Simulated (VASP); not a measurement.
# HfO2 in VASP: further runs, part 2 of 2

VASP 6.6.1. The steps go on from the part before.

### Step 4. Single point, PBE+D3(BJ)

This run uses another cell than the first one.

INCAR reads:

```
SYSTEM = HfO2
  PREC = Accurate
  ENCUT = 520
  EDIFF = 1E-6
  ISMEAR = 0
  SIGMA = 0.02
  LREAL = .FALSE.
  LASPH = .TRUE.
  NELM = 120
  ALGO = Normal
  ISIF = 2
  LWAVE = .FALSE.
  LCHARG = .FALSE.
  LDIPOL = .TRUE.
  IDIPOL = 3
  DIPOL = 0.5 0.5 0.500
  GGA = PE
  IVDW = 12
  NBANDS = 18
  GGA_COMPAT = .FALSE.
  NELMDL = -8
```

KPOINTS reads:

```
Automatic mesh
0
G
  9 9 1
  0 0 0
```

POSCAR reads:

```
HfO2
1.0
    3.2430000000      0.0000000000      0.0000000000
   -1.6215000000      2.8085203845      0.0000000000
    0.0000000000      0.0000000000     32.0000000000
Hf O
1 2
Direct
    0.0000000000      0.0000000000      0.5000000000
    0.3333333333      0.6666666667      0.5304218750
    0.6666666667      0.3333333333      0.4695781250
```

Potentials or basis: VASP PAW PBE potentials, release 64 (Hf_pv, O).

Started as:

```sh
> cat potpaw_PBE.64/Hf_pv/POTCAR potpaw_PBE.64/O/POTCAR > POTCAR
> mpirun -np 1 vasp_std > vasp.out
```

OUTCAR:

```text
SYSTEM = HfO2
   PREC = Accurate
   ENCUT = 520
   EDIFF = 1E-6
   ISMEAR = 0
   LREAL = .FALSE.
   LASPH = .TRUE.
   NELM = 120
   ISIF = 2
   GGA = PE
   IVDW = 12
   NELMDL = -8
 IVDW          = 12

 ion  position               nearest neighbor table
   1  0.000  0.000  0.500-   2 2.11   3 2.11   3 2.11   2 2.11   3 2.11   2 2.11
   2  0.333  0.667  0.530-   1 2.11   1 2.11   1 2.11
   3  0.667  0.333  0.470-   1 2.11   1 2.11   1 2.11

  LATTYP: Found a hexagonal cell.
 ALAT       =     3.2430000000
 C/A-ratio  =     9.8674067222

  Lattice vectors:

 A1 = (   3.2430000000,   0.0000000000,   0.0000000000)
 A2 = (  -1.6215000000,   2.8085203845,   0.0000000000)
 A3 = (   0.0000000000,   0.0000000000,  32.0000000000)

Analysis of symmetry for initial positions (statically):
=====================================================================
 Subroutine PRICEL returns:
 Original cell was already a primitive cell.

 Routine SETGRP: Setting up the symmetry group for a
 hexagonal supercell.

 Subroutine GETGRP returns: Found 12 space group operations
 (whereof 12 operations were pure point group operations)
 out of a pool of 24 trial point group operations.

The static configuration has the point symmetry D_3d.

Analysis of symmetry for dynamics (positions and initial velocities):
=====================================================================
 Subroutine PRICEL returns:
 Original cell was already a primitive cell.

 Routine SETGRP: Setting up the symmetry group for a
 hexagonal supercell.

 Subroutine GETGRP returns: Found 12 space group operations
 (whereof 12 operations were pure point group operations)
 out of a pool of 24 trial point group operations.

The dynamic configuration has the point symmetry D_3d.

 Subroutine INISYM returns: Found 12 space group operations
 (whereof 12 operations are pure point group operations),
 and found     1 'primitive' translations

----------------------------------------------------------------------------------------

[... 108 lines left out ...]
   AEXX    =    0.0000 exact exchange contribution
   IVDW    =    12    specifies the selected vdW correction
   LEPSILON=     F    determine dielectric tensor
   LRPA    =     F    only Hartree local field effects (RPA)
 non-spin polarized calculation
 Gauss-broadening in eV      SIGMA  =   0.02
  energy-cutoff  :      520.00
  volume of cell :      291.46
 maximum number of plane-waves:      7944
   NGX = 13   NGY = 13   NGZ =119

 dipolmoment           0.000000      0.000000      0.000000 electrons x Angstroem

 number of electron      22.0000011 magnetization

 dipolmoment           0.000000      0.000000     -0.000000 electrons x Angstroem

 Free energy of the ion-electron system (eV)
  ---------------------------------------------------
  ext. energy  EPLUGINS =         0.00000000
  ---------------------------------------------------
  free energy    TOTEN  =       -29.83662684 eV

  energy without entropy =      -29.83662684  energy(sigma->0) =      -29.83662684

 E-fermi :  -6.5101     XC(G=0):  -1.7577

 val. band max:       -6.6754348465   @ k =   0.2222   0.1111   0.0000
 cond. band min:      -1.7953021233   @ k =   0.4444   0.0000   0.0000
 fundamental gap:      4.8801327232
 Fermi energy:        -6.5101053122

 k-point     1 :       0.0000    0.0000    0.0000
  band No.  band energies     occupation
      1     -35.7398      2.00000
      2     -35.2728      2.00000
      3     -35.2728      2.00000
      4     -23.7137      2.00000
      5     -21.8704      2.00000
      6     -10.1872      2.00000
[... 229 lines left out ...]
      5     -22.3853      2.00000
      6      -9.5538      2.00000
[... 10 lines left out ...]
     17       5.3930      0.00000
     18       6.2097      0.00000

------------------------ aborting loop because EDIFF is reached ----------------------------------------

 vacuum level on the upper side and lower side of the slab       (xc-potential included)        -0.007        -0.007

 Edisp (eV)   -0.32076

 E8    (eV) :    -0.1451

  FORCE on cell =-STRESS in cart. coord.  units (eV):
  Direction    XX          YY          ZZ          XY          YZ          ZX
  --------------------------------------------------------------------------------------
  -------------------------------------------------------------------------------------
  Total      -0.78690    -0.78690    -0.45066    -0.00000     0.00000     0.00000
  in kB      -4.32571    -4.32571    -2.47732    -0.00000     0.00000     0.00000
  external pressure =       -3.71 kB  Pullay stress =        0.00 kB

 VOLUME and BASIS-vectors are now :
 -----------------------------------------------------------------------------
  energy-cutoff  :      520.00
  volume of cell :      291.46
      direct lattice vectors                 reciprocal lattice vectors
     3.243000000  0.000000000  0.000000000     0.308356460  0.178029685  0.000000000
    -1.621500000  2.808520384  0.000000000     0.000000000  0.356059370  0.000000000
     0.000000000  0.000000000 32.000000000     0.000000000  0.000000000  0.031250000

 POSITION                                       TOTAL-FORCE (eV/Angst)
 -----------------------------------------------------------------------------------
      0.00000      0.00000     16.00000         0.000000      0.000000      0.000000
     -0.00000      1.87235     16.97350         0.000000      0.000000     -0.207574
      1.62150      0.93617     15.02650        -0.000000     -0.000000      0.207574
 -----------------------------------------------------------------------------------
    total drift:                               -0.000000      0.000000     -0.000000

  FREE ENERGIE OF THE ION-ELECTRON SYSTEM (eV)
  ---------------------------------------------------
  free  energy   TOTEN  =       -30.1573849018 eV

  energy  without entropy=      -30.1573849018  energy(sigma->0) =      -30.15738490

 vacuum level on the upper side and lower side of the slab         1.249         1.249
```

OSZICAR:

```text
N       E                     dE             d eps       ncg     rms          rms(c)
DAV:   1     0.142121269852E+03    0.14212E+03   -0.99866E+03   552   0.885E+02
DAV:   2    -0.126043334383E+02   -0.15473E+03   -0.14716E+03   580   0.200E+02
DAV:   3    -0.350538711970E+02   -0.22450E+02   -0.22383E+02   556   0.784E+01
[... 17 lines left out ...]
DAV:  21    -0.298366032710E+02   -0.54796E-04   -0.19622E-06   528   0.419E-03    0.785E-04
DAV:  22    -0.298366148718E+02   -0.11601E-04   -0.15890E-07   552   0.154E-03    0.440E-04
DAV:  23    -0.298366241711E+02   -0.92994E-05   -0.25428E-07   418   0.148E-03    0.365E-04
DAV:  24    -0.298366261734E+02   -0.20022E-05   -0.69433E-08   486   0.789E-04    0.325E-04
DAV:  25    -0.298366268397E+02   -0.66628E-06   -0.56076E-09   508   0.313E-04
   1 F= -.30157385E+02 E0= -.30157385E+02  d E =-.351395E-32
```

It took 3.3 min on 1 thread of Intel Xeon 8481C, shared host; peak memory 0.4 GiB.

What came out:

```
Free energy                : -30.1574 eV
Largest force              : 0.208 eV/Å
Band gap on the k mesh     : 4.88 eV (least direct gap 5.08 eV)
Dispersion energy per atom : -0.107 eV
```

Forces on the atoms (eV/Å):
```
Hf   0.000  0.000  0.000
O    0.000  0.000 -0.208
O    0.000  0.000  0.208
```

Levels at points of the mesh, in eV from the valence-band top:
```
           k point  band 7  band 8  band 9  band 10  band 11  band 12  band 13  band 14  band 15  band 16
(0.00, 0.00, 0.00)   -3.51   -3.16   -0.60    -0.23    -0.23     5.16     5.16     5.57     7.40     7.45
```

Caveat: spin-orbit coupling is left out, which moves the levels of the heavy elements.

### Step 5. Single point, PBE+D3(BJ)

This run uses another cell than the first one.

INCAR reads:

```
SYSTEM = HfO2
ALGO     = Normal         ! electronic algorithm
DIPOL    = 0.5 0.5 0.500
EDIFF    = 1E-6           ! SCF threshold, eV
ENCUT    = 520            ! plane-wave cutoff, eV
GGA      = PE             ! functional
GGA_COMPAT= .FALSE.      
IDIPOL   = 3            
ISIF     = 2              ! what is computed and relaxed
ISMEAR   = 0              ! smearing method
IVDW     = 12             ! dispersion correction
LASPH    = .TRUE.         ! aspherical terms in the spheres
LCHARG   = .FALSE.        ! write CHGCAR
LDIPOL   = .TRUE.       
LREAL    = .FALSE.        ! projectors in reciprocal space
LWAVE    = .FALSE.        ! write WAVECAR
NBANDS   = 18             ! bands
NELM     = 120            ! most SCF steps
NELMDL   = -8           
PREC     = Accurate       ! precision mode
SIGMA    = 0.02           ! smearing width, eV
```

KPOINTS reads:

```
k-points
0
G
  9 9 1
  0 0 0
```

POSCAR reads:

```
HfO2
1.0
    3.5020000000      0.0000000000      0.0000000000
   -1.7510000000      3.0328209641      0.0000000000
    0.0000000000      0.0000000000     32.0000000000
Hf O
1 2
Direct
    0.0000000000      0.0000000000      0.5000000000
    0.3333333333      0.6666666667      0.5335937500
    0.6666666667      0.3333333333      0.4664062500
```

Started as:

```sh
> cat potpaw_PBE.64/Hf_pv/POTCAR potpaw_PBE.64/O/POTCAR > POTCAR
> mpirun -np 1 vasp_std > vasp.out
```

Run time: 2.9 min. Hardware: 1 thread of Intel Xeon 8481C, shared host; peak memory 0.49 GiB.

The run converged. Its results:

```yaml
Free_energy: -28.8153 eV
Largest_force: 2.696 eV/Å
Band_gap_on_the_k_mesh: 3.77 eV (least direct gap 3.93 eV)
Dispersion_energy_per_atom: -0.089 eV
```

Forces on the atoms (eV/Å):
```
Hf   0.000  0.000  0.000
O    0.000  0.000 -2.696
O    0.000  0.000  2.696
```

Levels at points of the mesh, in eV from the valence-band top:
```tsv
k point	band 9	band 10	band 11	band 12	band 13	band 14
(0.00, 0.00, 0.00)	-0.30	-0.30	-0.28	4.07	4.07	4.11
```

Caveat: spin-orbit coupling is left out, which moves the levels of the heavy elements.

### Step 6. Single point, PBE+D3(BJ)

INCAR reads:

```
SYSTEM = HfO2
  PREC = Accurate
  ENCUT = 520
  EDIFF = 1E-6
  ISMEAR = 0
  SIGMA = 0.02
  LREAL = .FALSE.
  LASPH = .TRUE.
  NELM = 120
  ALGO = Normal
  ISIF = 2
  LWAVE = .FALSE.
  LCHARG = .TRUE.
  LDIPOL = .TRUE.
  IDIPOL = 3
  DIPOL = 0.5 0.5 0.500
  GGA = PE
  IVDW = 12
  LELF = .TRUE.
  LVHAR = .TRUE.
  LVACPOTAV = .TRUE.
  NBANDS = 18
  GGA_COMPAT = .FALSE.
  NELMDL = -8
```

KPOINTS reads:

```
Automatic mesh
0
G
  9 9 1
  0 0 0
```

POSCAR reads:

```
HfO2
1.0
    3.3290000000      0.0000000000      0.0000000000
   -1.6645000000      2.8829985692      0.0000000000
    0.0000000000      0.0000000000     32.0000000000
Hf O
1 2
Direct
    0.0000000000      0.0000000000      0.5000000000
    0.3333333333      0.6666666667      0.5314843750
    0.6666666667      0.3333333333      0.4685156250
```

Potentials or basis: VASP PAW PBE potentials, release 64 (Hf_pv, O).

Started as:

```sh
> cat potpaw_PBE.64/Hf_pv/POTCAR potpaw_PBE.64/O/POTCAR > POTCAR
> mpirun -np 1 vasp_std > vasp.out
```

It took 1.8 min on 1 thread of Intel Xeon 8481C, shared host; peak memory 0.48 GiB.

The run converged. Its results:

* Free energy: -29.9474 eV
* Largest force: 1.296 eV/Å
* Band gap on the k mesh: 4.49 eV (least direct gap 4.68 eV)
* Dispersion energy per atom: -0.101 eV
* Ionisation potential of the upper face: 7.95 eV

Forces on the atoms (eV/Å):
```
Hf   0.000  0.000  0.000
O    0.000  0.000 -1.296
O    0.000  0.000  1.296
```

Levels at points of the mesh, in eV from the valence-band top:
```csv
k point,band 9,band 10,band 11,band 12,band 13,band 14
"(0.00, 0.00, 0.00)",-0.48,-0.26,-0.26,4.79,4.79,5.07
```

Caveat: spin-orbit coupling is left out, which moves the levels of the heavy elements.

### Step 7. Overview

```tsv
cell	gap on the mesh (eV)	largest force (eV/Å)
a = 3.329, b = 3.329, c = 32.000 Å, angles 90.0, 90.0, 120.0°, 3 atoms, atomic positions A	4.33	1.77
a = 3.416, b = 3.416, c = 32.000 Å, angles 90.0, 90.0, 120.0°, 3 atoms, atomic positions A	4.12	2.10
a = 3.243, b = 3.243, c = 32.000 Å, angles 90.0, 90.0, 120.0°, 3 atoms, atomic positions B	4.88	0.21
a = 3.502, b = 3.502, c = 32.000 Å, angles 90.0, 90.0, 120.0°, 3 atoms, atomic positions C	3.77	2.70
a = 3.329, b = 3.329, c = 32.000 Å, angles 90.0, 90.0, 120.0°, 3 atoms, atomic positions D	4.49	1.30
```

Alike in all rows: task single point; level PBE+D3(BJ); potentials or basis VASP PAW PBE potentials, release 64 (Hf_pv, O); no spin polarisation; k mesh 9 × 9 × 1; cutoff (eV) 520; smearing gaussian 0.02 eV.

Caveats: spin-orbit coupling is left out, which moves the levels of the heavy elements.

Total energies depend on the potentials used, so only differences within one code and one set of settings carry meaning.
